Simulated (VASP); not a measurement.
# PbSe (rock salt type) (Fm-3m) in VASP: single point with HSE06

Aim: the single point of PbSe (rock salt type) with HSE06.

Everything below comes from runs of VASP 6.6.1. Logs are shortened: lines on timing, memory, paths and dates and some standing lists are left out, and cuts for length are marked.

**1. The cell of the first run**

The structure is cubic, space group Fm-3m (No. 225). The conventional cell has a = 6.210 Å, b = 6.210 Å, c = 6.210 Å, α = 90.00°, β = 90.00°, γ = 90.00°. Within 4.1 Å of Pb (site symmetry m-3m) lie 6 Se at 3.10 Å. Within 4.1 Å of Se (site symmetry m-3m) lie 6 Pb at 3.10 Å.

**2. Single point, HSE06**

POSCAR

```
PbSe
1.0
    0.0000000000      3.1050000000      3.1050000000
    3.1050000000      0.0000000000      3.1050000000
    3.1050000000      3.1050000000      0.0000000000
Pb Se
1 1
Direct
    0.0000000000      0.0000000000      0.0000000000
    0.5000000000      0.5000000000      0.5000000000
```

INCAR.step1

```
SYSTEM = PbSe
ALGO     = Normal         ! electronic algorithm
EDIFF    = 1E-5           ! SCF threshold, eV
ENCUT    = 520            ! plane-wave cutoff, eV
GGA      = PE             ! functional
ISIF     = 2              ! what is computed and relaxed
ISMEAR   = -1             ! smearing method
LASPH    = .TRUE.         ! aspherical terms in the spheres
LCHARG   = .FALSE.        ! write CHGCAR
LREAL    = .FALSE.        ! projectors in reciprocal space
LWAVE    = .TRUE.         ! write WAVECAR
NBANDS   = 17             ! bands
NELM     = 100            ! most SCF steps
PREC     = Accurate       ! precision mode
SIGMA    = 0.02           ! smearing width, eV
```

INCAR.step2

```
SYSTEM = PbSe
ALGO     = Normal         ! electronic algorithm
EDIFF    = 1E-6           ! SCF threshold, eV
ENCUT    = 520            ! plane-wave cutoff, eV
GGA      = PE             ! functional
HFSCREEN = 0.2079         ! screening, 1/A
ISIF     = 2              ! what is computed and relaxed
ISMEAR   = -1             ! smearing method
ISTART   = 1            
LASPH    = .TRUE.         ! aspherical terms in the spheres
LCHARG   = .FALSE.        ! write CHGCAR
LHFCALC  = .TRUE.         ! exact exchange
LREAL    = .FALSE.        ! projectors in reciprocal space
LWAVE    = .FALSE.        ! write WAVECAR
NBANDS   = 17             ! bands
NELM     = 100            ! most SCF steps
PREC     = Accurate       ! precision mode
PRECFOCK = Normal       
SIGMA    = 0.02           ! smearing width, eV
```

KPOINTS

```
k-points
0
G
  6 6 6
  0 0 0
```

Potentials or basis: VASP PAW PBE potentials, release 64 (Pb_d, Se).

Run with:

```
$ cat potpaw_PBE.64/Pb_d/POTCAR potpaw_PBE.64/Se/POTCAR > POTCAR
$ cp INCAR.step1 INCAR
$ mpirun -np 1 vasp_std > vasp.out
$ cp INCAR.step2 INCAR
$ mpirun -np 1 vasp_std > vasp.out
```

OUTCAR:

```text
SYSTEM = PbSe
   EDIFF = 1E-6
   ENCUT = 520
   GGA = PE
   HFSCREEN = 0.2079
   ISIF = 2
   ISMEAR = -1
   ISTART = 1
   LASPH = .TRUE.
   LHFCALC = .TRUE.
   LREAL = .FALSE.
   NELM = 100
   PREC = Accurate
   PRECFOCK = Normal

 ion  position               nearest neighbor table
   1  0.000  0.000  0.000-   2 3.10   2 3.10   2 3.10   2 3.10   2 3.10   2 3.10
   2  0.500  0.500  0.500-   1 3.10   1 3.10   1 3.10   1 3.10   1 3.10   1 3.10

  LATTYP: Found a face centered cubic cell.
 ALAT       =     6.2100000000

  Lattice vectors:

 A1 = (   0.0000000000,   3.1050000000,   3.1050000000)
 A2 = (   3.1050000000,   0.0000000000,   3.1050000000)
 A3 = (   3.1050000000,   3.1050000000,   0.0000000000)

Analysis of symmetry for initial positions (statically):
=====================================================================
 Subroutine PRICEL returns:
 Original cell was already a primitive cell.

 Routine SETGRP: Setting up the symmetry group for a
 face centered cubic supercell.

 Subroutine GETGRP returns: Found 48 space group operations
 (whereof 48 operations were pure point group operations)
 out of a pool of 48 trial point group operations.

The static configuration has the point symmetry O_h .

Analysis of symmetry for dynamics (positions and initial velocities):
=====================================================================
 Subroutine PRICEL returns:
 Original cell was already a primitive cell.

 Routine SETGRP: Setting up the symmetry group for a
 face centered cubic supercell.

 Subroutine GETGRP returns: Found 48 space group operations
 (whereof 48 operations were pure point group operations)
 out of a pool of 48 trial point group operations.

The dynamic configuration has the point symmetry O_h .

 Subroutine INISYM returns: Found 48 space group operations
 (whereof 48 operations are pure point group operations),
 and found     1 'primitive' translations

----------------------------------------------------------------------------------------

                                     Primitive cell

  volume of cell :      59.8708

  direct lattice vectors                    reciprocal lattice vectors
     0.000000000  3.105000000  3.105000000    -0.161030596  0.161030596  0.161030596
     3.105000000  0.000000000  3.105000000     0.161030596 -0.161030596  0.161030596
     3.105000000  3.105000000  0.000000000     0.161030596  0.161030596 -0.161030596

  length of vectors
     4.391133111  4.391133111  4.391133111     0.278913174  0.278913174  0.278913174

  position of ions in fractional coordinates (direct lattice)
     0.000000000  0.000000000  0.000000000
     0.500000000  0.500000000  0.500000000

  ion indices of the primitive-cell ions
   primitive index   ion index
                 1           1
                 2           2

----------------------------------------------------------------------------------------

 KPOINTS: k-points

Automatic generation of k-mesh.
 Grid dimensions read from file:
 generate k-points for:    6    6    6

 Generating k-lattice:

  Cartesian coordinates                     Fractional coordinates (reciprocal lattice)
    -0.026838433  0.026838433  0.026838433     0.166666667  0.000000000  0.000000000
     0.026838433 -0.026838433  0.026838433     0.000000000  0.166666667  0.000000000
     0.026838433  0.026838433 -0.026838433     0.000000000  0.000000000  0.166666667

  Length of vectors
     0.046485529  0.046485529  0.046485529

  Shift w.r.t. Gamma in fractional coordinates (k-lattice)
     0.000000000  0.000000000  0.000000000

 Subroutine IBZKPT returns following result:
 ===========================================

 Found     16 irreducible k-points:

 Following reciprocal coordinates:
            Coordinates               Weight
  0.000000  0.000000  0.000000      1.000000
  0.166667  0.000000  0.000000      8.000000
  0.333333  0.000000  0.000000      8.000000
  0.500000  0.000000  0.000000      4.000000
  0.166667  0.166667  0.000000      6.000000
  0.333333  0.166667  0.000000     24.000000
[... 8 lines left out ...]
 -0.333333  0.333333  0.166667     24.000000
 -0.333333  0.500000  0.166667     12.000000
   k-points           NKPTS =     16   k-points in BZ     NKDIM =    216   number of bands    NBANDS=     17
   number of dos      NEDOS =    301   number of ions     NIONS =      2
   total plane-waves  NPLWV =  46656
   dimension x,y,z NGX =    36 NGY =   36 NGZ =   36
   dimension x,y,z NGXF=    72 NGYF=   72 NGZF=   72
   ions per type =               1   1
   NGX,Y,Z   is equivalent  to a cutoff of  13.63, 13.63, 13.63 a.u.
   NGXF,Y,Z  is equivalent  to a cutoff of  27.26, 27.26, 27.26 a.u.
 SYSTEM =  PbSe
   PREC   = accura    normal or accurate (medium, high low for compatibility)
   ISTART =      1    job   : 0-new  1-cont  2-samecut
   ICHARG =      0    charge: 1-file 2-atom 10-const
   ISPIN  =      1    spin polarized calculation?
   LNONCOLLINEAR =      F non collinear calculations
   LSORBIT =      F    spin-orbit coupling
   LASPH  =      T    aspherical Exc in radial PAW
   ENCUT  =  520.0 eV  38.22 Ry    6.18 a.u.   8.16  8.16  8.16*2*pi/ulx,y,z
   NELM   =    100;   NELMIN=  2; NELMDL=  0     # of ELM steps
   EDIFF  = 0.1E-05   stopping-criterion for ELM
   LREAL  =      F    real-space projection
   EDIFFG = 0.1E-04   stopping-criterion for IOM
   NSW    =      0    number of steps for IOM
   IBRION =     -1    ionic relax: 0-MD 1-quasi-New 2-CG
   NFREE  =      0    steps in history (QN), initial steepest desc. (CG)
   ISIF   =      2    stress and relaxation
   ISYM   =      3    0-nonsym 1-usesym 2-fastsym
   POTIM  = 0.5000    time-step for ionic-motion
   TEBEG  =    0.0;   TEEND  =   0.0 temperature during run
   PSTRESS=    0.0 pullay stress
   NELECT =      20.0000    total number of electrons
   NUPDOWN=      -1.0000    fix difference up-down
   EMIN   =  10.00;   EMAX   =-10.00  energy-range for DOS
   EFERMI =   0.00;   METHOD = LEGACY
   ISMEAR =    -1;   SIGMA  =   0.02  broadening in eV -4-tet -1-fermi 0-gaus
   EFERMI_NEDOS =   21; number of points for ismear=-14 and -15
   IALGO  =     38    algorithm
   IMIX   =      1    mixing-type and parameters
     AMIX     =   0.40;   BMIX     =  1.00
     AMIX_MAG =   1.60;   BMIX_MAG =  1.00
  volume/ion in A,a.u.               =      29.94       202.01
  Fermi-wavevector in a.u.,A,eV,Ry     =   1.135917  2.146572 17.555695  1.290307
  Thomas-Fermi vector in A             =   2.272622
   LORBIT       =      0    0 simple, 1 ext, 2 COOP (PROOUT), +10 PAW based schemes
   GGA     = PE    functional components
   LHFCALC =     T    Hartree Fock is set to
   PRECFOCK=normal    Normal, Fast or Accurate (Low or Medium for compatibility)
   ENCUT4O =  -1.0   cutoff for four orbital integrals eV
   NKREDX  =     1    reduce k-point grid by
   NKREDY  =     1    reduce k-point grid by
   NKREDZ  =     1    reduce k-point grid by
   AEXX    =    0.2500 exact exchange contribution
   HFSCREEN=    0.2079 screening length (either q_TF or 0.3 A-1)
   HFSCREENC=   0.2079 screening length for correlation (either q_TF or 0.3 A-1)
   ENCUTFOCK=  -1.0 apply spherical cutoff to Coloumb kernel
   IVDW    =     0    specifies the selected vdW correction
   LEPSILON=     F    determine dielectric tensor
   LRPA    =     F    only Hartree local field effects (RPA)
 non-spin polarized calculation
  energy-cutoff  :      520.00
  volume of cell :       59.87
 maximum number of plane-waves:      1639
 NGX is ok and might be reduce to    36

 number of electron      20.0000002 magnetization

 Free energy of the ion-electron system (eV)
  ---------------------------------------------------
  ext. energy  EPLUGINS =         0.00000000
  ---------------------------------------------------
  free energy    TOTEN  =        -9.73487174 eV

  energy without entropy =       -9.73487174  energy(sigma->0) =       -9.73487174

 E-fermi :   4.6755     XC(G=0):  -7.7738

 val. band max:        4.2158372872   @ k =   0.5000   0.0000   0.0000
 cond. band min:       5.0750930136   @ k =   0.5000   0.0000   0.0000
 fundamental gap:      0.8592557265
 Fermi energy:         4.6754748039

 k-point     1 :       0.0000    0.0000    0.0000
  band No.  band energies     occupation
      1     -14.3115      2.00000
      2     -14.3115      2.00000
      3     -14.3085      2.00000
      4     -14.3085      2.00000
      5     -14.3085      2.00000
      6     -10.3959      2.00000
[... 9 lines left out ...]
     16      11.5014      0.00000
     17      13.1389      0.00000

 k-point     2 :       0.1667    0.0000    0.0000
  band No.  band energies     occupation
      1     -14.3170      2.00000
      2     -14.3170      2.00000
      3     -14.3077      2.00000
      4     -14.3020      2.00000
      5     -14.3020      2.00000
      6     -10.1846      2.00000
[... 9 lines left out ...]
     16      12.0984      0.00000
     17      14.8278      0.00000

 k-point     3 :       0.3333    0.0000    0.0000
  band No.  band energies     occupation
      1     -14.3287      2.00000
      2     -14.3287      2.00000
      3     -14.3065      2.00000
      4     -14.2884      2.00000
      5     -14.2884      2.00000
      6      -9.6668      2.00000
[... 9 lines left out ...]
     16      13.6076      0.00000
     17      16.7830      0.00000

 k-point     4 :       0.5000    0.0000    0.0000
  band No.  band energies     occupation
      1     -14.3346      2.00000
      2     -14.3346      2.00000
      3     -14.3060      2.00000
      4     -14.2816      2.00000
      5     -14.2816      2.00000
      6      -9.3270      2.00000
[... 9 lines left out ...]
     16      15.3157      0.00000
     17      15.3157      0.00000
[... 183 lines left out ...]
      1     -14.3684      2.00000
      2     -14.3152      2.00000
      3     -14.3087      2.00000
      4     -14.2857      2.00000
      5     -14.2814      2.00000
      6      -9.2805      2.00000
[... 9 lines left out ...]
     16      15.3332      0.00000
     17      15.6202      0.00000

 k-point    15 :      -0.3333    0.3333    0.1667
  band No.  band energies     occupation
      1     -14.3756      2.00000
      2     -14.3189      2.00000
      3     -14.2982      2.00000
      4     -14.2949      2.00000
      5     -14.2760      2.00000
      6      -9.0448      2.00000
[... 9 lines left out ...]
     16      16.5175      0.00000
     17      16.5277      0.00000

 k-point    16 :      -0.3333    0.5000    0.1667
  band No.  band energies     occupation
      1     -14.3990      2.00000
      2     -14.3110      2.00000
      3     -14.3082      2.00000
      4     -14.2849      2.00000
      5     -14.2713      2.00000
      6      -8.9519      2.00000
[... 9 lines left out ...]
     16      16.6770      0.00000
     17      17.8485      0.00000

------------------------ aborting loop because EDIFF is reached ----------------------------------------

  FORCE on cell =-STRESS in cart. coord.  units (eV):
  Direction    XX          YY          ZZ          XY          YZ          ZX
  --------------------------------------------------------------------------------------
  -------------------------------------------------------------------------------------
  Total       -0.3878620     -0.3878620     -0.3878620      0.0000000     -0.0000000      0.0000000
  in kB      -10.3794181    -10.3794181    -10.3794181      0.0000000     -0.0000000      0.0000000
  external PRESSURE =     -10.3794181 kB  Pullay stress =       0.0000000 kB

 VOLUME and BASIS-vectors are now :
 -----------------------------------------------------------------------------
  energy-cutoff  :      520.00
  volume of cell :       59.87
      direct lattice vectors                 reciprocal lattice vectors
     0.000000000  3.105000000  3.105000000    -0.161030596  0.161030596  0.161030596
     3.105000000  0.000000000  3.105000000     0.161030596 -0.161030596  0.161030596
     3.105000000  3.105000000  0.000000000     0.161030596  0.161030596 -0.161030596

 POSITION                                       TOTAL-FORCE (eV/Angst)
 -----------------------------------------------------------------------------------
      0.00000      0.00000      0.00000        -0.000000      0.000000      0.000000
      3.10500      3.10500      3.10500         0.000000     -0.000000     -0.000000
 -----------------------------------------------------------------------------------
    total drift:                               -0.000000     -0.000000     -0.000000

  FREE ENERGIE OF THE ION-ELECTRON SYSTEM (eV)
  ---------------------------------------------------
  free  energy   TOTEN  =        -9.7348717373 eV

  energy  without entropy=       -9.7348717372  energy(sigma->0) =       -9.73487174
```

Wall time 67 min (1 thread of Intel Xeon Platinum 8488C (Sapphire Rapids), shared host); peak memory 0.34 GiB.

Results:

- Free energy: -9.7349 eV
- Pressure: -1.0 GPa
- Band gap on the k mesh: 0.86 eV

Levels at points of the mesh, in eV from the valence-band top:
| k point | band 7 | band 8 | band 9 | band 10 | band 11 | band 12 | band 13 | band 14 |
| --- | --- | --- | --- | --- | --- | --- | --- | --- |
| (0.00, 0.00, 0.00) | -6.69 | -1.95 | -1.95 | -1.95 | 5.42 | 5.42 | 5.42 | 7.29 |
| (0.50, 0.00, 0.00) | -9.31 | -1.56 | -1.56 | 0.00 | 0.86 | 2.30 | 2.30 | 9.31 |
| (0.50, 0.50, 0.00) | -7.79 | -5.17 | -3.35 | -3.35 | 4.39 | 6.33 | 6.33 | 6.77 |

Caveat: the PAW data sets were made with another functional, which shifts forces and pressure a little; spin-orbit coupling is left out, which moves the levels of the heavy elements. A k mesh can miss the band edges.
